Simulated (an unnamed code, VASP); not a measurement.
One calculation of Ga2GeO3, two programs

File INCAR:

```
PREC = Accurate
ENCUT = 600
EDIFF = 1E-6
ISMEAR = 0
SIGMA = 0.1
LREAL = False
LASPH = True
NELM = 80
ALGO = Normal
ISIF = 3
LWAVE = False
LCHARG = False
GGA = PE
IBRION = 2
NSW = 90
EDIFFG = -0.04
```

KPOINTS

```
regular mesh
0
Gamma
  6 6 4
```

POSCAR

```
Ga2GeO3
1.0
    5.0370172300      0.0000000000      0.0000000000
   -2.5185086100      4.3621848800      0.0000000000
    0.0000000000      0.0000000000      4.1504469200
Ga Ge O
2 1 3
Direct
    0.3333333300      0.6666666700      0.0000000000
    0.6666666700      0.3333333300      0.0000000000
    0.0000000000      0.0000000000      0.0000000000
    0.5000000000      0.0000000000      0.5000000000
    0.0000000000      0.5000000000      0.5000000000
    0.5000000000      0.5000000000      0.5000000000
```

Input for the unnamed code:

```yaml
crystal:
  lattice:
    - [5.03701723, 0.0, 0.0]
    - [-2.51850861, 4.36218488, 0.0]
    - [0.0, 0.0, 4.15044692]
  atoms:
    - { symbol: Ga, position: [0.33333333, 0.66666667, 0.0] }
    - { symbol: Ga, position: [0.66666667, 0.33333333, 0.0] }
    - { symbol: Ge, position: [0.0, 0.0, 0.0] }
    - { symbol: O, position: [0.5, 0.0, 0.5] }
    - { symbol: O, position: [0.0, 0.5, 0.5] }
    - { symbol: O, position: [0.5, 0.5, 0.5] }
basis:
  ecutwfc: 420
kpoints:
  mp_grid: { grid: [6, 6, 4] }
hamiltonian:
  xc: pbe
scf:
  occupations: { method: gaussian, width: 0.1 }
  lower_state_search: "off"
output:
  forces: true
  stress: true
  eigenvalues: true
relax:
  adjacent_minimum: "off"
  f_tol: 0.04
  max_steps: 70
  cell: { stress_tol: 0.4 }
```

Change from the starting cell: species swapped into the YCo3Ni2 type (P6/mmm, No. 191).

Alike in both runs: task relaxation of cell and atoms; functional PBE; k mesh 6 × 6 × 4; occupations gaussian, width 0.1 eV; no spin polarisation.

|  | VASP | unnamed code |
| --- | --- | --- |
| version | VASP 6.6.1 | unnamed code |
| potentials or method | VASP PAW PBE potentials, release 64 (Ga_d, Ge_d, O) | scalar-relativistic, plane waves, PAW |
| plane-wave cutoff (eV) | 600 | 420 |
| valence electrons in the cell | 58 | 58 |

|  | VASP | unnamed code | unnamed code less VASP |
| --- | --- | --- | --- |
| gap on the k mesh at the Fermi level, each at its own relaxed structure (eV) | none | none | - |
| relaxed volume (Å³/atom) | 12.11 | 12.08 | -0.037 |
| relaxed length of the cell vector where the two differ most in proportion (Å) | 2.711 | 2.701 | -0.0098 |

A gap of «none» marks a metal or a gap that the smearing closes.

The k mesh is coarse, so the values compare programs but aren't converged. Noted on VASP's run: the volume moved by over 15 %.

Time and hardware:

|  | unnamed code | VASP |
| --- | --- | --- |
| wall time | 155 s | not given |
| run on | 1 thread | 1 core |
| processor | Intel Xeon at 2.5 GHz (Skylake/Cascade Lake) | Intel Xeon 6975P-C (Granite Rapids) |
| launch command | `dft run input.yaml --threads 1 --pin off --max-ram 2560MiB --backend cpu --events-out ev --progress --plain --runs-dir out` | `mpirun -np 1 vasp_std > vasp.out` |

Each time is that of a single run on a host shared with other jobs, which can slow it. The unnamed code's time covers its whole relaxation, of 14 steps. The unnamed code was a development build.
